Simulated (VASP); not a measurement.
Write the native input for VASP 6.6.1 that does the following.

| Quantity | Value |
| --- | --- |
| Task | single point |
| Functional | PBE |
| Potentials or basis | VASP PAW PBE potentials, release 64 (Si, B, C) |
| Cutoff | 520 eV |
| k mesh | 12 × 12 × 8 |
| Occupations | gaussian, width 0.1 eV |
| Spin | no spin polarisation |
| Dipole correction | no |
| Further INCAR settings | ALGO = Normal; EDIFF = 1e-06; NBANDS = 19 |

The structure of SiB4C lies in POSCAR:

```
SiB4C
1.0
    3.3017838276      0.0000000000      0.0000000000
    0.0000000000      3.3017838276      0.0000000000
    0.0000000000      0.0000000000      5.0264999893
Si B C
1 4 1
Direct
    0.0000000000      0.0000000000      0.0000000000
    0.0000000000      0.0000000000      0.6485218412
    0.5000000000      0.5000000000      0.1841134374
    0.5000000000      0.5000000000      0.8158865626
    0.0000000000      0.0000000000      0.3514781588
    0.5000000000      0.5000000000      0.5000000000
```

The cell was generated, and may not be a known phase.

One way to write it, as run:

INCAR

```
  ALGO = Normal
  EDIFF = 1E-6
  ENCUT = 520
  GGA = PE
  ISIF = 2
  ISMEAR = 0
  LASPH = True
  LCHARG = False
  LREAL = False
  LWAVE = False
  NBANDS = 19
  NELM = 80
  PREC = Accurate
  SIGMA = 0.1
```

KPOINTS

```
k-points
0
Gamma
  12 12 8
```

Potentials or basis: VASP PAW PBE potentials, release 64 (Si, B, C).

The run is started by

```console
$ cat potpaw_PBE.64/Si/POTCAR potpaw_PBE.64/B/POTCAR potpaw_PBE.64/C/POTCAR > POTCAR
$ mpirun -np 1 vasp_std > vasp.out
```

Results of the run:

```
Pressure               : -0.1 GPa
Largest force          : 0.021 eV/Å
Band gap on the k mesh : zero (bands 10 and 11 overlap by 3.58 eV)
```

Wall time 48 s on 1 thread of Intel(R) Xeon(R) 6975P-C (Granite Rapids), on a shared host, peak memory 0.27 GiB.
